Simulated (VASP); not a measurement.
# SnSe in VASP: single point with PBEsol

Aim: the single point of SnSe with PBEsol.

All numbers are computed with VASP 6.6.1; they aren't measurements. Logs are shortened: lines on timing, memory, paths and dates and some standing lists are left out, and cuts for length are marked.

### 1 The cell of the first run

The cell holds a slab with vacuum, 16 atoms: a = 8.571 Å, b = 8.571 Å, c = 10.991 Å, α = 90.00°, β = 90.00°, γ = 90.00°.

### 2 Single point, PBEsol

Input file INCAR:

```
SYSTEM = SnSe
PREC     = Accurate       ! precision mode
ENCUT    = 500            ! plane-wave cutoff, eV
EDIFF    = 1E-6           ! SCF threshold, eV
ISMEAR   = -1             ! smearing method
SIGMA    = 0.02           ! smearing width, eV
LREAL    = .False.        ! projectors in reciprocal space
LASPH    = .True.         ! aspherical terms in the spheres
NELM     = 120            ! most SCF steps
ALGO     = Normal         ! electronic algorithm
ISIF     = 2              ! what is computed and relaxed
LWAVE    = .False.        ! write WAVECAR
LCHARG   = .False.        ! write CHGCAR
GGA      = PS             ! functional
NBANDS   = 94             ! bands
GGA_COMPAT= .False.
```

Input file KPOINTS:

```
Automatic mesh
0
Gamma
  2 2 1
  0 0 0
```

Input file POSCAR:

```
SnSe
1.0
    8.5706548400      0.0000000000      0.0000000000
    0.0000000000      8.5706548400      0.0000000000
    0.0000000000      0.0000000000     10.9906921300
Sn Se
8 8
Direct
    0.2500000000      0.0000000000      0.3722291100
    0.0000000000      0.2500000000      0.6277708900
    0.2500000000      0.5000000000      0.3722291100
    0.0000000000      0.7500000000      0.6277708900
    0.7500000000      0.0000000000      0.3722291100
    0.5000000000      0.2500000000      0.6277708900
    0.7500000000      0.5000000000      0.3722291100
    0.5000000000      0.7500000000      0.6277708900
    0.2500000000      0.0000000000      0.6160394896
    0.0000000000      0.2500000000      0.3839605104
    0.2500000000      0.5000000000      0.6160394896
    0.0000000000      0.7500000000      0.3839605104
    0.7500000000      0.0000000000      0.6160394896
    0.5000000000      0.2500000000      0.3839605104
    0.7500000000      0.5000000000      0.6160394896
    0.5000000000      0.7500000000      0.3839605104
```

Potentials or basis: VASP PAW PBE potentials, release 64 (Sn_d, Se).

Run with:

```
$ cat potpaw_PBE.64/Sn_d/POTCAR potpaw_PBE.64/Se/POTCAR > POTCAR
$ mpirun -np 1 vasp_std > vasp.out
```

OUTCAR:

```text
SYSTEM = SnSe
   PREC = Accurate
   ENCUT = 500
   EDIFF = 1E-6
   ISMEAR = -1
   LREAL = .False.
   LASPH = .True.
   NELM = 120
   ISIF = 2
   GGA = PS

 ion  position               nearest neighbor table
   1  0.250  0.000  0.372-   9 2.68  10 3.03  12 3.03  14 3.03  16 3.03
   2  0.000  0.250  0.628-  10 2.68   9 3.03  11 3.03  13 3.03  15 3.03
   3  0.250  0.500  0.372-  11 2.68  10 3.03  12 3.03  14 3.03  16 3.03
   4  0.000  0.750  0.628-  12 2.68  11 3.03   9 3.03  13 3.03  15 3.03
   5  0.750  0.000  0.372-  13 2.68  12 3.03  10 3.03  14 3.03  16 3.03
   6  0.500  0.250  0.628-  14 2.68  11 3.03  13 3.03   9 3.03  15 3.03
[... 8 lines left out ...]
  15  0.750  0.500  0.616-   7 2.68   4 3.03   6 3.03   2 3.03   8 3.03
  16  0.500  0.750  0.384-   8 2.68   3 3.03   5 3.03   7 3.03   1 3.03
[... 7 lines left out ...]
 A1 = (   8.5706548400,   0.0000000000,   0.0000000000)
 A2 = (   0.0000000000,   8.5706548400,   0.0000000000)
 A3 = (   0.0000000000,   0.0000000000,  10.9906921300)

Analysis of symmetry for initial positions (statically):
=====================================================================
 Subroutine PRICEL returns following result:

  LATTYP: Found a simple tetragonal cell.
 ALAT       =     4.2853274200
 C/A-ratio  =     2.5647263448

  Lattice vectors:

 A1 = (   4.2853274200,   0.0000000000,   0.0000000000)
 A2 = (   0.0000000000,   4.2853274200,   0.0000000000)
 A3 = (   0.0000000000,   0.0000000000,  10.9906921300)

   4 primitive cells build up your supercell.

 Routine SETGRP: Setting up the symmetry group for a
 simple tetragonal supercell.

 Subroutine GETGRP returns: Found 16 space group operations
 (whereof  8 operations were pure point group operations)
 out of a pool of 16 trial point group operations.

The static configuration has the point symmetry D_2d.
 The point group associated with its full space group is D_4h.

Analysis of symmetry for dynamics (positions and initial velocities):
=====================================================================
 Subroutine PRICEL returns following result:

  LATTYP: Found a simple tetragonal cell.
 ALAT       =     4.2853274200
 C/A-ratio  =     2.5647263448

  Lattice vectors:

[... 95 lines left out ...]
   NELM   =    120;   NELMIN=  2; NELMDL= -5     # of ELM steps
   EDIFF  = 0.1E-05   stopping-criterion for ELM
   LREAL  =      F    real-space projection
   EDIFFG = 0.1E-04   stopping-criterion for IOM
   NSW    =      0    number of steps for IOM
   IBRION =     -1    ionic relax: 0-MD 1-quasi-New 2-CG
   NFREE  =      0    steps in history (QN), initial steepest desc. (CG)
   ISIF   =      2    stress and relaxation
   ISYM   =      2    0-nonsym 1-usesym 2-fastsym
   POTIM  = 0.5000    time-step for ionic-motion
   TEBEG  =    0.0;   TEEND  =   0.0 temperature during run
   PSTRESS=    0.0 pullay stress
   NELECT =     160.0000    total number of electrons
   NUPDOWN=      -1.0000    fix difference up-down
   EMIN   =  10.00;   EMAX   =-10.00  energy-range for DOS
   EFERMI =   0.00;   METHOD = LEGACY
   ISMEAR =    -1;   SIGMA  =   0.02  broadening in eV -4-tet -1-fermi 0-gaus
   EFERMI_NEDOS =   21; number of points for ismear=-14 and -15
   IALGO  =     38    algorithm
   IMIX   =      4    mixing-type and parameters
     AMIX     =   0.40;   BMIX     =  1.00
     AMIX_MAG =   1.60;   BMIX_MAG =  1.00
  volume/ion in A,a.u.               =      50.46       340.51
  Fermi-wavevector in a.u.,A,eV,Ry     =   0.954473  1.803693 12.395171  0.911019
  Thomas-Fermi vector in A             =   2.083223
   LORBIT       =      0    0 simple, 1 ext, 2 COOP (PROOUT), +10 PAW based schemes
   GGA     = PS    functional components
   LHFCALC =     F    Hartree Fock is set to
   AEXX    =    0.0000 exact exchange contribution
   IVDW    =     0    specifies the selected vdW correction
   LEPSILON=     F    determine dielectric tensor
   LRPA    =     F    only Hartree local field effects (RPA)
 non-spin polarized calculation
  energy-cutoff  :      500.00
  volume of cell :      807.33
 maximum number of plane-waves:     20524
 NGX is ok and might be reduce to    64

 number of electron     160.0000134 magnetization

 Free energy of the ion-electron system (eV)
  ---------------------------------------------------
  ext. energy  EPLUGINS =         0.00000000
  ---------------------------------------------------
  free energy    TOTEN  =       -70.46315454 eV

  energy without entropy =      -70.46315454  energy(sigma->0) =      -70.46315454

 E-fermi :   0.9293     XC(G=0):  -6.0934

 val. band max:        0.4162270043   @ k =   0.5000   0.5000   0.0000
 cond. band min:       2.0551581082   @ k =   0.0000   0.0000   0.0000
 fundamental gap:      1.6389311039
 Fermi energy:         0.9293120779

 k-point     1 :       0.0000    0.0000    0.0000
  band No.  band energies     occupation
      1     -20.4661      2.00000
      2     -20.4661      2.00000
      3     -20.4518      2.00000
      4     -20.4490      2.00000
      5     -20.4490      2.00000
      6     -20.4490      2.00000
[... 274 lines left out ...]
     91       3.1046      0.00000
     92       3.1046      0.00000
 [bands above 92 left out]

------------------------ aborting loop because EDIFF is reached ----------------------------------------

  FORCE on cell =-STRESS in cart. coord.  units (eV):
  Direction    XX          YY          ZZ          XY          YZ          ZX
  --------------------------------------------------------------------------------------
  -------------------------------------------------------------------------------------
  Total       -5.3657816     -5.3657816     -1.8051085      0.0000000      0.0000000      0.0000000
  in kB      -10.6485511    -10.6485511     -3.5822908      0.0000000      0.0000000      0.0000000
  external PRESSURE =      -8.2931310 kB  Pullay stress =       0.0000000 kB

 VOLUME and BASIS-vectors are now :
 -----------------------------------------------------------------------------
  energy-cutoff  :      500.00
  volume of cell :      807.33
      direct lattice vectors                 reciprocal lattice vectors
     8.570654840  0.000000000  0.000000000     0.116677199  0.000000000  0.000000000
     0.000000000  8.570654840  0.000000000     0.000000000  0.116677199  0.000000000
     0.000000000  0.000000000 10.990692130     0.000000000  0.000000000  0.090986081

 POSITION                                       TOTAL-FORCE (eV/Angst)
 -----------------------------------------------------------------------------------
      2.14266      0.00000      4.09106        -0.000000     -0.000000      0.138996
      0.00000      2.14266      6.89964         0.000000     -0.000000     -0.138996
      2.14266      4.28533      4.09106        -0.000000     -0.000000      0.138996
      0.00000      6.42799      6.89964         0.000000      0.000000     -0.138996
      6.42799      0.00000      4.09106        -0.000000     -0.000000      0.138996
      4.28533      2.14266      6.89964         0.000000      0.000000     -0.138996
[... 8 lines left out ...]
      6.42799      4.28533      6.77070        -0.000000     -0.000000      0.016125
      4.28533      6.42799      4.21999         0.000000      0.000000     -0.016125
 -----------------------------------------------------------------------------------
    total drift:                                0.000000     -0.000000      0.000000

  FREE ENERGIE OF THE ION-ELECTRON SYSTEM (eV)
  ---------------------------------------------------
  free  energy   TOTEN  =       -70.4631545394 eV

  energy  without entropy=      -70.4631545394  energy(sigma->0) =      -70.46315454
```

OSZICAR:

```text
N       E                     dE             d eps       ncg     rms          rms(c)
DAV:   1     0.161976675581E+04    0.16198E+04   -0.69196E+04   612   0.170E+03
DAV:   2     0.199092024736E+03   -0.14207E+04   -0.13891E+04   620   0.423E+02
DAV:   3    -0.501757632213E+02   -0.24927E+03   -0.23901E+03   644   0.195E+02
DAV:   4    -0.712868477379E+02   -0.21111E+02   -0.20675E+02   632   0.544E+01
DAV:   5    -0.723660976742E+02   -0.10792E+01   -0.10729E+01   736   0.113E+01    0.907E+00
DAV:   6    -0.706213729438E+02    0.17447E+01   -0.39206E+00   720   0.662E+00    0.559E+00
DAV:   7    -0.705174287692E+02    0.10394E+00   -0.14641E+00   776   0.283E+00    0.200E+00
DAV:   8    -0.704717256134E+02    0.45703E-01   -0.20393E-01   712   0.179E+00    0.535E-01
DAV:   9    -0.704512139439E+02    0.20512E-01   -0.52383E-02   696   0.792E-01    0.294E-01
DAV:  10    -0.704509809332E+02    0.23301E-03   -0.20174E-02   640   0.441E-01    0.137E-01
DAV:  11    -0.704548397523E+02   -0.38588E-02   -0.80166E-03   744   0.195E-01    0.137E-01
DAV:  12    -0.704619456945E+02   -0.71059E-02   -0.47339E-03   658   0.190E-01    0.560E-02
DAV:  13    -0.704630158861E+02   -0.10702E-02   -0.52099E-04   632   0.774E-02    0.399E-02
DAV:  14    -0.704631628609E+02   -0.14697E-03   -0.95518E-05   552   0.246E-02    0.126E-02
DAV:  15    -0.704631552369E+02    0.76240E-05   -0.28077E-05   632   0.166E-02    0.393E-03
DAV:  16    -0.704631545394E+02    0.69756E-06   -0.23246E-06   456   0.505E-03
   1 F= -.70463155E+02 E0= -.70463155E+02  d E =-.773569E-11
```

Wall time 6.3 min (1 thread of Intel Xeon Platinum 8259CL at 2.50GHz (Skylake/Cascade Lake), shared host); peak memory 0.7 GiB.

Results:

* Free energy: -70.4632 eV
* Largest force: 0.139 eV/Å
* Band gap on the k mesh: 1.64 eV

Forces in eV/Å, atoms in the order of the input:
```
Sn   0.000  0.000  0.139
Sn   0.000  0.000 -0.139
Sn   0.000  0.000  0.139
Sn   0.000  0.000 -0.139
Sn   0.000  0.000  0.139
Sn   0.000  0.000 -0.139
Sn   0.000  0.000  0.139
Sn   0.000  0.000 -0.139
Se   0.000  0.000  0.016
Se   0.000  0.000 -0.016
Se   0.000  0.000  0.016
Se   0.000  0.000 -0.016
Se   0.000  0.000  0.016
Se   0.000  0.000 -0.016
Se   0.000  0.000  0.016
Se   0.000  0.000 -0.016
```

Caveat: there is no dipole correction, which matters where the two faces differ; the PAW data sets were made with another functional, which shifts forces and pressure a little; spin-orbit coupling is left out, which moves the levels of the heavy elements.
